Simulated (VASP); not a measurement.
# Hf (Im-3m) in VASP: further runs

The runs below take Hf through single point, with PBEsol.

Everything below comes from runs of VASP 6.6.1. Logs are shortened: lines on timing, memory, paths and dates and some standing lists are left out, and cuts for length are marked.

## 1. The cell of the first run

The structure is cubic, space group Im-3m (No. 229). Conventional cell: a = 3.166 Å, b = 3.166 Å, c = 3.166 Å, α = 90.00°, β = 90.00°, γ = 90.00°. Hf (site symmetry m-3m) has 14 Hf at 2.74 to 3.17 Å within 3.6 Å.

This isn't the form of Hf at room conditions, which is hcp.

## 2. Single point, PBEsol

Contents of INCAR:

```
  PREC = Accurate
  ENCUT = 500
  EDIFF = 1E-6
  ISMEAR = 0
  SIGMA = 0.1
  LREAL = False
  LASPH = True
  NELM = 120
  ALGO = Normal
  ISIF = 2
  LWAVE = False
  LCHARG = True
  GGA = PS
  LELF = True
  LVHAR = True
  NBANDS = 11
  GGA_COMPAT = False
```

Contents of KPOINTS:

```
Automatic mesh
0
Gamma
  18 18 18
```

Contents of POSCAR:

```
Hf
1.0
   -1.5829568800      1.5829568800      1.5829568800
    1.5829568800     -1.5829568800      1.5829568800
    1.5829568800      1.5829568800     -1.5829568800
Hf
1
Direct
    0.0000000000      0.0000000000      0.0000000000
```

Potentials or basis: VASP PAW PBE potentials, release 64 (Hf_pv).

Run with:

```bash
cat potpaw_PBE.64/Hf_pv/POTCAR > POTCAR
mpirun -np 1 vasp_std > vasp.out
```

OUTCAR:

```text
PREC = Accurate
   ENCUT = 500
   EDIFF = 1E-6
   ISMEAR = 0
   LREAL = False
   LASPH = True
   NELM = 120
   ISIF = 2
   GGA = PS

 ion  position               nearest neighbor table
   1  0.000  0.000  0.000-

  LATTYP: Found a body centered cubic cell.
 ALAT       =     3.1659137600

  Lattice vectors:

 A1 = (  -1.5829568800,   1.5829568800,   1.5829568800)
 A2 = (   1.5829568800,  -1.5829568800,   1.5829568800)
 A3 = (   1.5829568800,   1.5829568800,  -1.5829568800)

Analysis of symmetry for initial positions (statically):
=====================================================================
 Subroutine PRICEL returns:
 Original cell was already a primitive cell.

 Routine SETGRP: Setting up the symmetry group for a
 body centered cubic supercell.

 Subroutine GETGRP returns: Found 48 space group operations
 (whereof 48 operations were pure point group operations)
 out of a pool of 48 trial point group operations.

The static configuration has the point symmetry O_h .

Analysis of symmetry for dynamics (positions and initial velocities):
=====================================================================
 Subroutine PRICEL returns:
 Original cell was already a primitive cell.

 Routine SETGRP: Setting up the symmetry group for a
 body centered cubic supercell.

 Subroutine GETGRP returns: Found 48 space group operations
 (whereof 48 operations were pure point group operations)
 out of a pool of 48 trial point group operations.

The dynamic configuration has the point symmetry O_h .

 Subroutine INISYM returns: Found 48 space group operations
 (whereof 48 operations are pure point group operations),
 and found     1 'primitive' translations

----------------------------------------------------------------------------------------

                                     Primitive cell

  volume of cell :      15.8660

  direct lattice vectors                    reciprocal lattice vectors
    -1.582956880  1.582956880  1.582956880     0.000000000  0.315864574  0.315864574
     1.582956880 -1.582956880  1.582956880     0.315864574  0.000000000  0.315864574
     1.582956880  1.582956880 -1.582956880     0.315864574  0.315864574  0.000000000

  length of vectors
     2.741761742  2.741761742  2.741761742     0.446699964  0.446699964  0.446699964

  position of ions in fractional coordinates (direct lattice)
     0.000000000  0.000000000  0.000000000

  ion indices of the primitive-cell ions
   primitive index   ion index
                 1           1

----------------------------------------------------------------------------------------

 KPOINTS: Automatic mesh

Automatic generation of k-mesh.
 Grid dimensions read from file:
 generate k-points for:   18   18   18

 Generating k-lattice:

  Cartesian coordinates                     Fractional coordinates (reciprocal lattice)
     0.000000000  0.017548032  0.017548032     0.055555556  0.000000000  0.000000000
     0.017548032  0.000000000  0.017548032     0.000000000  0.055555556  0.000000000
     0.017548032  0.017548032  0.000000000     0.000000000  0.000000000  0.055555556

  Length of vectors
     0.024816665  0.024816665  0.024816665

  Shift w.r.t. Gamma in fractional coordinates (k-lattice)
     0.000000000  0.000000000  0.000000000

 Subroutine IBZKPT returns following result:
 ===========================================

 Found    195 irreducible k-points:

 Following reciprocal coordinates:
            Coordinates               Weight
  0.000000  0.000000  0.000000      1.000000
  0.055556  0.000000  0.000000     12.000000
  0.111111  0.000000  0.000000     12.000000
  0.166667  0.000000  0.000000     12.000000
  0.222222  0.000000  0.000000     12.000000
  0.277778  0.000000  0.000000     12.000000
[... 16 lines left out ...]
  0.333333  0.111111 -0.000000     48.000000
  0.388889  0.111111  0.000000     48.000000
 [... further k-points ...]
   k-points           NKPTS =    195   k-points in BZ     NKDIM =    195   number of bands    NBANDS=     11
   number of dos      NEDOS =    301   number of ions     NIONS =      1
   total plane-waves  NPLWV =   8000
   dimension x,y,z NGX =    20 NGY =   20 NGZ =   20
   dimension x,y,z NGXF=    40 NGYF=   40 NGZF=   40
   ions per type =               1
   NGX,Y,Z   is equivalent  to a cutoff of  12.13, 12.13, 12.13 a.u.
   NGXF,Y,Z  is equivalent  to a cutoff of  24.25, 24.25, 24.25 a.u.
 SYSTEM =  unknown system
   PREC   = accura    normal or accurate (medium, high low for compatibility)
   ISTART =      0    job   : 0-new  1-cont  2-samecut
   ICHARG =      2    charge: 1-file 2-atom 10-const
   ISPIN  =      1    spin polarized calculation?
   LNONCOLLINEAR =      F non collinear calculations
   LSORBIT =      F    spin-orbit coupling
   LASPH  =      T    aspherical Exc in radial PAW
   ENCUT  =  500.0 eV  36.75 Ry    6.06 a.u.   5.00  5.00  5.00*2*pi/ulx,y,z
   NELM   =    120;   NELMIN=  2; NELMDL= -5     # of ELM steps
   EDIFF  = 0.1E-05   stopping-criterion for ELM
   LREAL  =      F    real-space projection
   EDIFFG = 0.1E-04   stopping-criterion for IOM
   NSW    =      0    number of steps for IOM
   IBRION =     -1    ionic relax: 0-MD 1-quasi-New 2-CG
   NFREE  =      0    steps in history (QN), initial steepest desc. (CG)
   ISIF   =      2    stress and relaxation
   ISYM   =      2    0-nonsym 1-usesym 2-fastsym
   POTIM  = 0.5000    time-step for ionic-motion
   TEBEG  =    0.0;   TEEND  =   0.0 temperature during run
   PSTRESS=    0.0 pullay stress
   NELECT =      10.0000    total number of electrons
   NUPDOWN=      -1.0000    fix difference up-down
   EMIN   =  10.00;   EMAX   =-10.00  energy-range for DOS
   EFERMI =   0.00;   METHOD = LEGACY
   ISMEAR =     0;   SIGMA  =   0.10  broadening in eV -4-tet -1-fermi 0-gaus
   EFERMI_NEDOS =   21; number of points for ismear=-14 and -15
   IALGO  =     38    algorithm
   IMIX   =      4    mixing-type and parameters
     AMIX     =   0.40;   BMIX     =  1.00
     AMIX_MAG =   1.60;   BMIX_MAG =  1.00
  volume/ion in A,a.u.               =      15.87       107.07
  Fermi-wavevector in a.u.,A,eV,Ry     =   1.403629  2.652475 26.805860  1.970175
  Thomas-Fermi vector in A             =   2.526272
   LORBIT       =      0    0 simple, 1 ext, 2 COOP (PROOUT), +10 PAW based schemes
   GGA     = PS    functional components
   LHFCALC =     F    Hartree Fock is set to
   AEXX    =    0.0000 exact exchange contribution
   IVDW    =     0    specifies the selected vdW correction
   LEPSILON=     F    determine dielectric tensor
   LRPA    =     F    only Hartree local field effects (RPA)
 non-spin polarized calculation
 Gauss-broadening in eV      SIGMA  =   0.10
  energy-cutoff  :      500.00
  volume of cell :       15.87
 maximum number of plane-waves:       418
   NGX =  9   NGY =  9   NGZ =  9

 number of electron      10.0000000 magnetization

 number of electron       9.9999999 magnetization

 Free energy of the ion-electron system (eV)
  ---------------------------------------------------
  ext. energy  EPLUGINS =         0.00000000
  ---------------------------------------------------
  free energy    TOTEN  =        -9.66877005 eV

  energy without entropy =       -9.66517890  energy(sigma->0) =       -9.66697447

 E-fermi :   6.9973     XC(G=0): -13.0640

 val. band max:        6.9885070201   @ k =   0.2222   0.1667   0.0000
 cond. band min:       6.9986902126   @ k =   0.1667   0.1667   0.0000
 fundamental gap:      0.0101831925
 Fermi energy:         6.9972672139

 k-point     1 :       0.0000    0.0000    0.0000
  band No.  band energies     occupation
      1     -21.4440      2.00000
      2     -21.4440      2.00000
      3     -21.4440      2.00000
      4      -0.9601      2.00000
      5       8.6555      0.00000
      6       8.6555      0.00000
      7       8.6555      0.00000
      8      12.5609      0.00000
      9      12.5609      0.00000
     10      21.3667      0.00000
     11      22.0679      0.00000

 k-point     2 :       0.0556    0.0000    0.0000
  band No.  band energies     occupation
      1     -21.5289      2.00000
      2     -21.4677      2.00000
      3     -21.4451      2.00000
      4      -0.7790      2.00000
      5       8.5250      0.00000
      6       8.6121      0.00000
      7       8.8306      0.00000
      8      12.3185      0.00000
      9      12.5504      0.00000
     10      21.3664      0.00000
     11      22.2548      0.00000

 k-point     3 :       0.1111    0.0000    0.0000
  band No.  band energies     occupation
      1     -21.7675      2.00000
      2     -21.5350      2.00000
      3     -21.4482      2.00000
      4      -0.2644      2.00000
      5       8.1721      0.00000
      6       8.4319      0.00000
      7       9.3505      0.00000
      8      11.8666      0.00000
      9      12.5361      0.00000
     10      21.3657      0.00000
     11      22.7571      0.00000

 k-point     4 :       0.1667    0.0000    0.0000
  band No.  band energies     occupation
      1     -22.1177      2.00000
      2     -21.6366      2.00000
      3     -21.4529      2.00000
      4       0.4962      2.00000
      5       7.6852      0.00000
      6       8.0582      0.00000
      7      10.1983      0.00000
      8      11.6405      0.00000
      9      12.5587      0.00000
     10      21.3644      0.00000
     11      23.3571      0.00000

 k-point     5 :       0.2222    0.0000    0.0000
  band No.  band energies     occupation
      1     -22.5252      2.00000
      2     -21.7586      2.00000
      3     -21.4588      2.00000
      4       1.3473      2.00000
      5       7.1553      0.02545
      6       7.6455      0.00000
      7      11.3463      0.00000
      8      11.7662      0.00000
      9      12.6602      0.00000
     10      21.3620      0.00000
     11      23.5461      0.00000
[... 211 lines left out ...]
 k-point    21 :       0.2222    0.1111    0.0000
  band No.  band energies     occupation
      1     -22.9836      2.00000
      2     -21.9218      2.00000
      3     -21.5611      2.00000
      4       2.5150      2.00000
      5       6.6053      2.00000
      6       7.1088      0.11469
      7      11.4951      0.00000
      8      13.4613      0.00000
      9      13.5411      0.00000
     10      21.3545      0.00000
     11      23.2153      0.00000

 k-point    22 :       0.2778    0.1111    0.0000
  band No.  band energies     occupation
      1     -23.2944      2.00000
      2     -22.0650      2.00000
      3     -21.5720      2.00000
      4       2.9132      2.00000
      5       6.2452      2.00000
      6       7.4169      0.00000
      7      11.9260      0.00000
      8      13.7727      0.00000
      9      15.0410      0.00000
     10      21.3377      0.00000
     11      22.0880      0.00000

 k-point    23 :       0.3333    0.1111   -0.0000
  band No.  band energies     occupation
      1     -23.5383      2.00000
      2     -22.1814      2.00000
      3     -21.5801      2.00000
      4       2.9659      2.00000
      5       5.9823      2.00000
      6       8.1565      0.00000
      7      12.3264      0.00000
      8      13.9779      0.00000
      9      16.6337      0.00000
     10      21.1694      0.00000
     11      21.3880      0.00000

 k-point    24 :       0.3889    0.1111    0.0000
  band No.  band energies     occupation
      1     -23.6933      2.00000
      2     -22.2569      2.00000
      3     -21.5852      2.00000
      4       2.8941      2.00000
      5       5.8200      2.00000
      6       8.9455      0.00000
      7      12.4312      0.00000
      8      14.2664      0.00000
      9      18.0061      0.00000
     10      20.6661      0.00000
     11      21.2931      0.00000

 [... further k-points ...]

------------------------ aborting loop because EDIFF is reached ----------------------------------------

  FORCE on cell =-STRESS in cart. coord.  units (eV):
  Direction    XX          YY          ZZ          XY          YZ          ZX
  --------------------------------------------------------------------------------------
  -------------------------------------------------------------------------------------
  Total        4.9397752      4.9397752      4.9397752      0.0000000      0.0000000      0.0000000
  in kB      498.8276514    498.8276514    498.8276514      0.0000000      0.0000000      0.0000000
  external PRESSURE =     498.8276514 kB  Pullay stress =       0.0000000 kB

 VOLUME and BASIS-vectors are now :
 -----------------------------------------------------------------------------
  energy-cutoff  :      500.00
  volume of cell :       15.87
      direct lattice vectors                 reciprocal lattice vectors
    -1.582956880  1.582956880  1.582956880     0.000000000  0.315864574  0.315864574
     1.582956880 -1.582956880  1.582956880     0.315864574  0.000000000  0.315864574
     1.582956880  1.582956880 -1.582956880     0.315864574  0.315864574  0.000000000

 POSITION                                       TOTAL-FORCE (eV/Angst)
 -----------------------------------------------------------------------------------
      0.00000      0.00000      0.00000         0.000000     -0.000000     -0.000000
 -----------------------------------------------------------------------------------
    total drift:                                0.000000     -0.000000     -0.000000

  FREE ENERGIE OF THE ION-ELECTRON SYSTEM (eV)
  ---------------------------------------------------
  free  energy   TOTEN  =        -9.6687700459 eV

  energy  without entropy=       -9.6651789012  energy(sigma->0) =       -9.66697447
```

Run time: 11 s. Hardware: 1 thread of Intel Xeon 8259CL, shared host; peak memory 0.15 GiB.

Results:

* Free energy: -9.6688 eV
* Pressure: 49.9 GPa
* Band gap on the k mesh: zero (bands 5 and 6 overlap by 2.77 eV)

Caveat: the cell stands under pressure; the PAW data sets were made with another functional, which shifts forces and pressure a little; spin-orbit coupling is left out, which moves the levels of the heavy elements.

## 3. Single point, PBEsol

This run uses another cell than the first one, of 17.31 Å³/atom.

Contents of INCAR:

```
SYSTEM = Hf
ALGO     = Normal         ! electronic algorithm
EDIFF    = 1E-6           ! SCF threshold, eV
ENCUT    = 500            ! plane-wave cutoff, eV
GGA      = PS             ! functional
GGA_COMPAT= .False.      
ISIF     = 2              ! what is computed and relaxed
ISMEAR   = 0              ! smearing method
LASPH    = .True.         ! aspherical terms in the spheres
LCHARG   = .False.        ! write CHGCAR
LREAL    = .False.        ! projectors in reciprocal space
LWAVE    = .False.        ! write WAVECAR
NBANDS   = 11             ! bands
NELM     = 120            ! most SCF steps
PREC     = Accurate       ! precision mode
SIGMA    = 0.1            ! smearing width, eV
```

Contents of KPOINTS:

```
k-points
0
Gamma
  18 18 18
  0 0 0
```

Contents of POSCAR:

```
Hf
1.0
   -1.6294774861      1.6294774861      1.6294774861
    1.6294774861     -1.6294774861      1.6294774861
    1.6294774861      1.6294774861     -1.6294774861
Hf
1
Direct
    0.0000000000      0.0000000000      0.0000000000
```

Potentials or basis: VASP PAW PBE potentials, release 64 (Hf_pv).

Run with:

```bash
cat potpaw_PBE.64/Hf_pv/POTCAR > POTCAR
mpirun -np 1 vasp_std > vasp.out
```

It took 20 s on 1 thread of Intel Xeon 8259CL, shared host; peak memory 0.17 GiB.

It converged, with:

```
Free energy            : -10.0208 eV
Pressure               : 29.8 GPa
Band gap on the k mesh : zero (bands 5 and 6 overlap by 2.62 eV)
```

Levels at points of the mesh, in eV from the Fermi level:
```csv
k point,band 2,band 3,band 4,band 5,band 6,band 7,band 8,band 9
"(0.00, 0.00, 0.00)",-28.78,-28.78,-7.78,1.65,1.65,1.65,5.25,5.25
"(0.50, 0.00, 0.00)",-29.35,-28.80,-4.29,-1.09,2.47,5.28,6.57,10.17
"(0.50, 0.50, 0.50)",-30.03,-30.03,-3.90,-3.90,8.92,8.92,8.92,9.66
```

Caveat: the cell stands under pressure; the PAW data sets were made with another functional, which shifts forces and pressure a little; spin-orbit coupling is left out, which moves the levels of the heavy elements.

The gap in the log of VASP goes by the Fermi energy; the results here count the filled bands.